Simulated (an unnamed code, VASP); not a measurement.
**Two plane-wave programs on BaTe**

The input INCAR:

```
PREC = Accurate ; ENCUT = 520
EDIFF = 1E-6 ; ISMEAR = 0
SIGMA = 0.05 ; LREAL = False
LASPH = True ; NELM = 100
ALGO = Normal ; ISIF = 2
LWAVE = False ; LCHARG = False
GGA = PS ; NBANDS = 15
```

File KPOINTS:

```
regular mesh
0
Gamma
  6 6 6
```

POSCAR

```
BaTe
1.0
    4.0919673600      0.0000000000      0.0000000000
    0.0000000000      4.0919673600      0.0000000000
    0.0000000000      0.0000000000      3.9214687200
Ba Te
1 1
Direct
    0.0000000000      0.0000000000      0.0000000000
    0.5000000000      0.5000000000      0.5000000000
```

Input for the unnamed code:

```yaml
crystal:
  lattice:
    - [4.09196736, 0.0, 0.0]
    - [0.0, 4.09196736, 0.0]
    - [0.0, 0.0, 3.92146872]
  atoms:
    - { symbol: Ba, position: [0.0, 0.0, 0.0] }
    - { symbol: Te, position: [0.5, 0.5, 0.5] }
basis:
  ecutwfc: 420
kpoints:
  mp_grid: { grid: [6, 6, 6] }
hamiltonian:
  xc: pbesol
scf:
  occupations: { method: gaussian, width: 0.05 }
output:
  forces: true
  stress: true
  eigenvalues: true
```

Change from the starting cell: strain -0.040 along x and y, -0.080 along z, atoms carried along.

Alike in both runs: task single point; functional PBEsol; k mesh 6 × 6 × 6; occupations gaussian, width 0.05 eV; no spin polarisation.

|  | VASP | unnamed code |
| --- | --- | --- |
| version | VASP 6.6.1 | unnamed code |
| potentials or method | VASP PAW PBE potentials, release 64 (Ba_sv, Te) | scalar-relativistic, plane waves, PAW |
| plane-wave cutoff (eV) | 520 | 420 |
| valence electrons in the cell | 16 | 26 |

```csv
,VASP,unnamed code,unnamed code less VASP
pressure (GPa),5.0,4.1,-0.85
"traceless stress, the component that is largest in VASP (GPa)",2.24,2.35,+0.112
```

VASP's potentials were made for PBE, not for PBEsol. VASP's potentials hold 16 valence electrons a cell and the unnamed code's 26, so a difference there can come from the potentials and not from the codes.

Neither program's run includes spin-orbit coupling.
